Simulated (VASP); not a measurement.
# NaHF2 (R3m) in VASP: notebook

NaHF2 is run at these levels: LDA; tasks: single point.

Everything below comes from runs of VASP 6.6.1. Logs are shortened: lines on timing, memory, paths and dates and some standing lists are left out, and cuts for length are marked.

**1. The cell of the first run**

Symmetry: R3m, No. 160, trigonal system. Conventional cell: a = 3.395 Å, b = 3.395 Å, c = 13.712 Å, α = 90.00°, β = 90.00°, γ = 120.00°. Na (site symmetry 3m) has 6 F at 2.26 to 2.27 Å and 6 H at 2.99 to 3.03 Å within 3.1 Å. Within 1.5 Å of H (site symmetry 3m) lie 2 F at 1.11 to 1.19 Å. F (site symmetry 3m) has 1 H at 1.19 Å within 1.6 Å. Within 1.5 Å of F (site symmetry 3m) lie 1 H at 1.11 Å.

**2. Single point, LDA (shortest bond scaled by 1.05)**

The input, INCAR:

```
SYSTEM = NaHF2
  PREC = Accurate
  ENCUT = 520
  EDIFF = 1E-6
  ISMEAR = -1
  SIGMA = 0.03
  LREAL = .FALSE.
  LASPH = .TRUE.
  NELM = 100
  ALGO = Normal
  ISIF = 2
  LWAVE = .FALSE.
  LCHARG = .TRUE.
  LELF = .TRUE.
  LVHAR = .TRUE.
  NBANDS = 19
```

The input, KPOINTS:

```
Automatic mesh
0
G
  7 7 7
  0 0 0
```

The input, POSCAR:

```
NaHF2
1.0
    1.6972920983      0.9799320498      4.5708320076
   -1.6972920983      0.9799320498      4.5708320076
    0.0000000000     -1.9598640997      4.5708320076
Na H F
1 1 2
Direct
    0.0000000000      0.0000000000      0.0000000000
    0.4979270295      0.4979270295      0.4979270295
    0.5849917905      0.5849917905      0.5849917905
    0.4170811800      0.4170811800      0.4170811800
```

Potentials or basis: VASP PAW LDA potentials, release 64 (Na_pv, H, F).

The run is started by

```
$ cat potpaw_LDA.64/Na_pv/POTCAR potpaw_LDA.64/H/POTCAR potpaw_LDA.64/F/POTCAR > POTCAR
$ mpirun -np 1 vasp_std > vasp.out
```

OUTCAR:

```text
SYSTEM = NaHF2
   PREC = Accurate
   ENCUT = 520
   EDIFF = 1E-6
   ISMEAR = -1
   LREAL = .FALSE.
   LASPH = .TRUE.
   NELM = 100
   ISIF = 2

 ion  position               nearest neighbor table
   1  0.000  0.000  0.000-   3 2.26   3 2.26   3 2.26   4 2.27   4 2.27   4 2.27
   2  0.498  0.498  0.498-   4 1.11   3 1.19
   3  0.585  0.585  0.585-   2 1.19   1 2.26   1 2.26   1 2.26
   4  0.417  0.417  0.417-   2 1.11   1 2.27   1 2.27   1 2.27

  LATTYP: Found a trigonal (rhomboedric) cell.
 ALAT       =     4.9732858887
 COS(alpha) =     0.7670534280

  Lattice vectors:

 A1 = (   1.6972920983,   0.9799320498,   4.5708320076)
 A2 = (  -1.6972920983,   0.9799320498,   4.5708320076)
 A3 = (   0.0000000000,  -1.9598640997,   4.5708320076)

Analysis of symmetry for initial positions (statically):
=====================================================================
 Subroutine PRICEL returns:
 Original cell was already a primitive cell.

 Routine SETGRP: Setting up the symmetry group for a
 trigonal (rhombohedral) supercell.

 Subroutine GETGRP returns: Found  6 space group operations
 (whereof  6 operations were pure point group operations)
 out of a pool of 12 trial point group operations.

The static configuration has the point symmetry C_3v.

Analysis of symmetry for dynamics (positions and initial velocities):
=====================================================================
 Subroutine PRICEL returns:
 Original cell was already a primitive cell.

 Routine SETGRP: Setting up the symmetry group for a
 trigonal (rhombohedral) supercell.

 Subroutine GETGRP returns: Found  6 space group operations
 (whereof  6 operations were pure point group operations)
 out of a pool of 12 trial point group operations.

The dynamic configuration has the point symmetry C_3v.

 Subroutine INISYM returns: Found  6 space group operations
 (whereof  6 operations are pure point group operations),
 and found     1 'primitive' translations

----------------------------------------------------------------------------------------

                                     Primitive cell

  volume of cell :      45.6141

  direct lattice vectors                    reciprocal lattice vectors
     1.697292098  0.979932050  4.570832008     0.294586890  0.170079820  0.072926183
    -1.697292098  0.979932050  4.570832008    -0.294586890  0.170079820  0.072926183
     0.000000000 -1.959864100  4.570832008     0.000000000 -0.340159640  0.072926183

  length of vectors
     4.973285889  4.973285889  4.973285889     0.347889076  0.347889076  0.347889076

  position of ions in fractional coordinates (direct lattice)
     0.000000000  0.000000000  0.000000000
     0.497927029  0.497927029  0.497927029
     0.584991790  0.584991790  0.584991790
     0.417081180  0.417081180  0.417081180

  ion indices of the primitive-cell ions
   primitive index   ion index
                 1           1
                 2           2
                 3           3
                 4           4

----------------------------------------------------------------------------------------

 KPOINTS: Automatic mesh

Automatic generation of k-mesh.
 Grid dimensions read from file:
 generate k-points for:    7    7    7

 Generating k-lattice:

  Cartesian coordinates                     Fractional coordinates (reciprocal lattice)
     0.042083841  0.024297117  0.010418026     0.142857143 -0.000000000 -0.000000000
    -0.042083841  0.024297117  0.010418026    -0.000000000  0.142857143 -0.000000000
     0.000000000 -0.048594234  0.010418026     0.000000000  0.000000000  0.142857143

  Length of vectors
     0.049698439  0.049698439  0.049698439

  Shift w.r.t. Gamma in fractional coordinates (k-lattice)
     0.000000000  0.000000000  0.000000000

 Subroutine IBZKPT returns following result:
 ===========================================

 Found     44 irreducible k-points:

 Following reciprocal coordinates:
            Coordinates               Weight
  0.000000  0.000000  0.000000      1.000000
  0.142857  0.000000 -0.000000      6.000000
  0.285714 -0.000000 -0.000000      6.000000
  0.428571 -0.000000  0.000000      6.000000
  0.142857  0.142857 -0.000000      6.000000
  0.285714  0.142857 -0.000000     12.000000
[... 16 lines left out ...]
  0.285714  0.285714  0.142857      6.000000
  0.428571  0.285714  0.142857     12.000000
 [... further k-points ...]
   k-points           NKPTS =     44   k-points in BZ     NKDIM =     44   number of bands    NBANDS=     19
   number of dos      NEDOS =    301   number of ions     NIONS =      4
   total plane-waves  NPLWV =  64000
   dimension x,y,z NGX =    40 NGY =   40 NGZ =   40
   dimension x,y,z NGXF=    80 NGYF=   80 NGZF=   80
   ions per type =               1   1   2
   NGX,Y,Z   is equivalent  to a cutoff of  13.37, 13.37, 13.37 a.u.
   NGXF,Y,Z  is equivalent  to a cutoff of  26.74, 26.74, 26.74 a.u.
 SYSTEM =  NaHF2
   PREC   = accura    normal or accurate (medium, high low for compatibility)
   ISTART =      0    job   : 0-new  1-cont  2-samecut
   ICHARG =      2    charge: 1-file 2-atom 10-const
   ISPIN  =      1    spin polarized calculation?
   LNONCOLLINEAR =      F non collinear calculations
   LSORBIT =      F    spin-orbit coupling
   LASPH  =      T    aspherical Exc in radial PAW
   ENCUT  =  520.0 eV  38.22 Ry    6.18 a.u.   9.25  9.25  9.25*2*pi/ulx,y,z
   NELM   =    100;   NELMIN=  2; NELMDL= -5     # of ELM steps
   EDIFF  = 0.1E-05   stopping-criterion for ELM
   LREAL  =      F    real-space projection
   EDIFFG = 0.1E-04   stopping-criterion for IOM
   NSW    =      0    number of steps for IOM
   IBRION =     -1    ionic relax: 0-MD 1-quasi-New 2-CG
   NFREE  =      0    steps in history (QN), initial steepest desc. (CG)
   ISIF   =      2    stress and relaxation
   ISYM   =      2    0-nonsym 1-usesym 2-fastsym
   POTIM  = 0.5000    time-step for ionic-motion
   TEBEG  =    0.0;   TEEND  =   0.0 temperature during run
   PSTRESS=    0.0 pullay stress
   NELECT =      22.0000    total number of electrons
   NUPDOWN=      -1.0000    fix difference up-down
   EMIN   =  10.00;   EMAX   =-10.00  energy-range for DOS
   EFERMI =   0.00;   METHOD = LEGACY
   ISMEAR =    -1;   SIGMA  =   0.03  broadening in eV -4-tet -1-fermi 0-gaus
   EFERMI_NEDOS =   21; number of points for ismear=-14 and -15
   IALGO  =     38    algorithm
   IMIX   =      4    mixing-type and parameters
     AMIX     =   0.40;   BMIX     =  1.00
     AMIX_MAG =   1.60;   BMIX_MAG =  1.00
  volume/ion in A,a.u.               =      11.40        76.95
  Fermi-wavevector in a.u.,A,eV,Ry     =   1.283855  2.426134 22.426267  1.648284
  Thomas-Fermi vector in A             =   2.416083
   LORBIT       =      0    0 simple, 1 ext, 2 COOP (PROOUT), +10 PAW based schemes
   GGA     = CA    functional components
   LHFCALC =     F    Hartree Fock is set to
   AEXX    =    0.0000 exact exchange contribution
   IVDW    =     0    specifies the selected vdW correction
   LEPSILON=     F    determine dielectric tensor
   LRPA    =     F    only Hartree local field effects (RPA)
 non-spin polarized calculation
  energy-cutoff  :      520.00
  volume of cell :       45.61
 maximum number of plane-waves:      1262
 NGX is ok and might be reduce to    40
   NGX = 19   NGY = 19   NGZ = 19

 number of electron      22.0000003 magnetization

 Free energy of the ion-electron system (eV)
  ---------------------------------------------------
  ext. energy  EPLUGINS =         0.00000000
  ---------------------------------------------------
  free energy    TOTEN  =       -18.76127483 eV

  energy without entropy =      -18.76127483  energy(sigma->0) =      -18.76127483

 E-fermi :  -3.3771     XC(G=0):  -9.0516

 val. band max:       -4.0309585468   @ k =   0.4286   0.4286   0.4286
 cond. band min:       2.6399294460   @ k =   0.0000   0.0000   0.0000
 fundamental gap:      6.6708879929
 Fermi energy:        -3.3771490701

 k-point     1 :       0.0000    0.0000    0.0000
  band No.  band energies     occupation
      1     -24.3022      2.00000
      2     -23.1472      2.00000
      3     -22.1760      2.00000
      4     -22.1760      2.00000
      5     -21.8655      2.00000
      6      -9.0811      2.00000
[... 11 lines left out ...]
     18      17.2767      0.00000
     19      17.2767      0.00000

 k-point     2 :       0.1429    0.0000   -0.0000
  band No.  band energies     occupation
      1     -24.3055      2.00000
      2     -23.1054      2.00000
      3     -22.1806      2.00000
      4     -22.1571      2.00000
      5     -21.9111      2.00000
      6      -9.0041      2.00000
[... 11 lines left out ...]
     18      15.8289      0.00000
     19      16.8696      0.00000

 k-point     3 :       0.2857   -0.0000   -0.0000
  band No.  band energies     occupation
      1     -24.3133      2.00000
      2     -22.9949      2.00000
      3     -22.1908      2.00000
      4     -22.1346      2.00000
      5     -22.0103      2.00000
      6      -8.8255      2.00000
[... 11 lines left out ...]
     18      15.3229      0.00000
     19      16.3521      0.00000

 k-point     4 :       0.4286   -0.0000    0.0000
  band No.  band energies     occupation
      1     -24.3199      2.00000
      2     -22.8768      2.00000
      3     -22.2071      2.00000
      4     -22.1990      2.00000
      5     -22.0286      2.00000
      6      -8.6744      2.00000
[... 407 lines left out ...]
     18      15.3310      0.00000
     19      16.5806      0.00000

 k-point    23 :       0.2857    0.2857    0.1429
  band No.  band energies     occupation
      1     -24.2818      2.00000
      2     -23.1101      2.00000
      3     -22.1806      2.00000
      4     -22.1521      2.00000
      5     -21.9558      2.00000
      6      -8.7637      2.00000
[... 11 lines left out ...]
     18      15.3469      0.00000
     19      17.5560      0.00000

 k-point    24 :       0.4286    0.2857    0.1429
  band No.  band energies     occupation
      1     -24.2577      2.00000
      2     -23.1110      2.00000
      3     -22.1944      2.00000
      4     -22.1256      2.00000
      5     -21.9778      2.00000
      6      -8.6335      2.00000
[... 11 lines left out ...]
     18      15.5422      0.00000
     19      16.5161      0.00000

 [... further k-points ...]
[... 5 lines left out ...]
  --------------------------------------------------------------------------------------
  -------------------------------------------------------------------------------------
  Total       -0.4282164     -0.4282164     -0.8120085      0.0000000      0.0000000      0.0000000
  in kB      -15.0409352    -15.0409352    -28.5214836      0.0000000      0.0000000      0.0000000
  external PRESSURE =     -19.5344513 kB  Pullay stress =       0.0000000 kB

 VOLUME and BASIS-vectors are now :
 -----------------------------------------------------------------------------
  energy-cutoff  :      520.00
  volume of cell :       45.61
      direct lattice vectors                 reciprocal lattice vectors
     1.697292098  0.979932050  4.570832008     0.294586890  0.170079820  0.072926183
    -1.697292098  0.979932050  4.570832008    -0.294586890  0.170079820  0.072926183
     0.000000000 -1.959864100  4.570832008     0.000000000 -0.340159640  0.072926183

 POSITION                                       TOTAL-FORCE (eV/Angst)
 -----------------------------------------------------------------------------------
      0.00000      0.00000      0.00000         0.000000      0.000000     -0.067437
      0.00000     -0.00000      6.82782         0.000000     -0.000000      0.420974
      0.00000     -0.00000      8.02170         0.000000      0.000000     -0.296128
      0.00000     -0.00000      5.71922         0.000000      0.000000     -0.057409
 -----------------------------------------------------------------------------------
    total drift:                                0.000000     -0.000000     -0.001430

  FREE ENERGIE OF THE ION-ELECTRON SYSTEM (eV)
  ---------------------------------------------------
  free  energy   TOTEN  =       -18.7612748266 eV

  energy  without entropy=      -18.7612748266  energy(sigma->0) =      -18.76127483
```

Run time: 47 s. Hardware: 1 thread of Intel Xeon Platinum 8488C (Sapphire Rapids), shared host; peak memory 0.19 GiB.

What came out:

```
Free energy            : -18.7613 eV
Pressure               : -2.0 GPa
Largest force          : 0.421 eV/Å
Band gap on the k mesh : 6.67 eV (least direct gap 6.85 eV)
```

Forces in eV/Å, atoms in the order of the input:
```
Na   0.000  0.000 -0.067
H    0.000  0.000  0.421
F    0.000  0.000 -0.296
F    0.000  0.000 -0.057
```

Caveat: the cell differs from its parent crystal (shortest bond scaled by 1.05). A k mesh can miss the band edges.

(Continued in part 2 of 3.)
